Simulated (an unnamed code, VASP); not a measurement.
**One calculation of GaTe3O2, two programs**

The input INCAR:

```
SYSTEM = GaTe3O2
PREC = Accurate ; ENCUT = 600
EDIFF = 1E-6 ; ISMEAR = 0
SIGMA = 0.1 ; LREAL = .False.
LASPH = .True. ; NELM = 100
ALGO = Normal ; ISIF = 3
LWAVE = .False. ; LCHARG = .False.
GGA = PE ; IBRION = 2
NSW = 90 ; EDIFFG = -0.04
```

Contents of KPOINTS:

```
Automatic mesh
0
Gamma
  4 4 4
  0 0 0
```

File POSCAR:

```
GaTe3O2
1.0
    5.4642920800      0.0000000000      0.0000000000
    0.0000000000      5.4642920800      0.0000000000
    0.0000000000      0.0000000000      5.7859842100
Ga Te O
1 3 2
Direct
    0.0000000000      0.0000000000      0.6264596000
    0.5000000000      0.0000000000      0.5845812100
    0.0000000000      0.5000000000      0.5845812100
    0.5000000000      0.5000000000      0.2580058200
    0.5000000000      0.0000000000      0.2451157000
    0.0000000000      0.5000000000      0.2451157000
```

Input for the unnamed code:

```yaml
crystal:
  lattice:
    - [5.46429208, 0.0, 0.0]
    - [0.0, 5.46429208, 0.0]
    - [0.0, 0.0, 5.78598421]
  atoms:
    - { symbol: Ga, position: [0.0, 0.0, 0.6264596] }
    - { symbol: Te, position: [0.5, 0.0, 0.58458121] }
    - { symbol: Te, position: [0.0, 0.5, 0.58458121] }
    - { symbol: Te, position: [0.5, 0.5, 0.25800582] }
    - { symbol: O, position: [0.5, 0.0, 0.2451157] }
    - { symbol: O, position: [0.0, 0.5, 0.2451157] }
basis:
  ecutwfc: 420
kpoints:
  mp_grid: { grid: [4, 4, 4] }
hamiltonian:
  xc: pbe
scf:
  occupations: { method: gaussian, width: 0.1 }
  lower_state_search: "off"
output:
  forces: true
  stress: true
  eigenvalues: true
relax:
  adjacent_minimum: "off"
  f_tol: 0.04
  max_steps: 70
  cell: { stress_tol: 0.4 }
```

Alike in both runs: task relaxation of cell and atoms; functional PBE; k mesh 4 × 4 × 4; occupations gaussian, width 0.1 eV; no spin polarisation.

```csv
,VASP,unnamed code
version,VASP 6.6.1,unnamed code
potentials or method,"VASP PAW PBE potentials, release 64 (Ga_d, Te, O)","scalar-relativistic, plane waves, PAW"
plane-wave cutoff (eV),600,420
valence electrons in the cell,43,73
```

The unnamed code gave:

- gap on the k mesh at the Fermi level, each at its own relaxed structure (eV): none
- relaxed volume (Å³/atom): 25.48
- relaxed length of the cell vector where the two differ most in proportion (Å): 4.286

Q: Estimate VASP's values.

A: gap on the k mesh at the Fermi level, each at its own relaxed structure (eV): none; relaxed volume (Å³/atom): 25.12; relaxed length of the cell vector where the two differ most in proportion (Å): 4.220.

A gap of «none» marks a metal or a gap that the smearing closes. VASP's potentials hold 43 valence electrons a cell and the unnamed code's 73, so a difference there can come from the potentials and not from the codes.

Neither program's run includes spin-orbit coupling.

Cost of the runs:

|  | unnamed code | VASP |
| --- | --- | --- |
| wall time | 8.9 min | not given |
| run on | 1 thread | 1 core |
| processor | Intel Xeon at 2.5 GHz (Skylake/Cascade Lake) | Intel Xeon 6975P-C (Granite Rapids) |
| launch command | `dft run input.yaml --threads 1 --pin off --max-ram 2560MiB --backend cpu --events-out ev --progress --plain --runs-dir out` | `mpirun -np 1 vasp_std > vasp.out` |

Each time is that of a single run on a shared host, so it is rough. The unnamed code's time covers its whole relaxation, of 20 steps. The unnamed code was a development build. These times show the scale of the cost.
